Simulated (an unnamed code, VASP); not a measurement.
**Ca in VASP and in the unnamed code**

```
CELL_PARAMETERS angstrom
-2.16828 2.16828 2.16828
2.16828 -2.16828 2.16828
2.16828 2.16828 -2.16828
ATOMIC_POSITIONS crystal
Ca 0.00000 0.00000 0.00000
```

Change from the starting cell: volume scaled by 0.97.

Alike in both runs: task single point; functional PBE; k mesh 13 × 13 × 13; occupations fermi-dirac, width 0.08 eV; no spin polarisation.

|  | VASP | unnamed code |
| --- | --- | --- |
| version | VASP 6.6.1 | unnamed code |
| potentials or method | VASP PAW PBE potentials, release 64 (Ca_sv), cutoff 520 eV | all-electron LAPW, scalar-relativistic |

```csv
,VASP,unnamed code,unnamed code less VASP
pressure (GPa),0.6,0.6,-0.02
```

The unnamed code ran all-electron here, and VASP with PAW potentials.
